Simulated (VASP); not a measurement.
Here is a VASP 6.6.1 calculation.

Contents of INCAR:

```
SYSTEM = NaCl
ALGO = Normal
EDIFF = 1E-8
ENCUT = 500
GGA_COMPAT = .False.
IBRION = 6
ISIF = 3
ISMEAR = 0
LASPH = .True.
LCHARG = .False.
LREAL = .False.
LWAVE = .False.
NBANDS = 14
NELM = 120
NFREE = 2
NSW = 1
POTIM = 0.015
PREC = Accurate
SIGMA = 0.01
```

The input KPOINTS:

```
k-points
0
Gamma
  8 8 8
  0 0 0
```

The input POSCAR:

```
NaCl
1.0
    2.9702005126      0.0000000000      0.0000000000
    0.0000000000      2.9702005126      0.0000000000
    0.0000000000      0.0000000000      2.9702005126
Na Cl
1 1
Direct
    0.0000000000      0.0000000000      0.0000000000
    0.5000000000      0.5000000000      0.5000000000
```

Potentials or basis: VASP PAW LDA potentials, release 64 (Na_pv, Cl).

Launch:

```bash
$ cat potpaw_LDA.64/Na_pv/POTCAR potpaw_LDA.64/Cl/POTCAR > POTCAR
$ mpirun -np 1 vasp_std > vasp.out
```

Task: What does it give for the elastic constants C11, C12, C44?

Result: 297, 93, 41 GPa.

Task: Predict the Voigt bulk modulus.

Result: 161 GPa.

Task: Predict the highest phonon frequency at Γ, LO-TO splitting left out.

Result: 307 cm⁻¹.

Elastic tensor in Voigt notation (GPa, in the Cartesian axes of the cell as first typed):
```
297  93  93   0   0   0
 93 297  93   0   0   0
 93  93 297   0   0   0
  0   0   0  41   0   0
  0   0   0   0  41   0
  0   0   0   0   0  41
```

On the elastic constants: the cell is under a pressure of 32.1 GPa, the mean of the first three numbers on OUTCAR's first "in kB" line. VASP's IBRION = 6 tables leave the pressure out of the nine constants of the upper-left block (C11, C12, …, C33). This is a convention, and it matters only for a stressed cell: the moduli and the test of stability need the slopes of stress against strain, which include it. So 32.1 GPa was added to those nine, and the others, such as C44, are unchanged. That makes C11 297 GPa in place of 265, and the Voigt bulk modulus 161 GPa in place of 129.

Caveat: the cell is under stress, which shifts elastic constants.

Cost: the LDA elastic-constant run behind this (2 atoms in its input) took 2.8 min of wall time on one MPI rank of AMD EPYC 7R13. The host was shared with other jobs, which can slow a run.
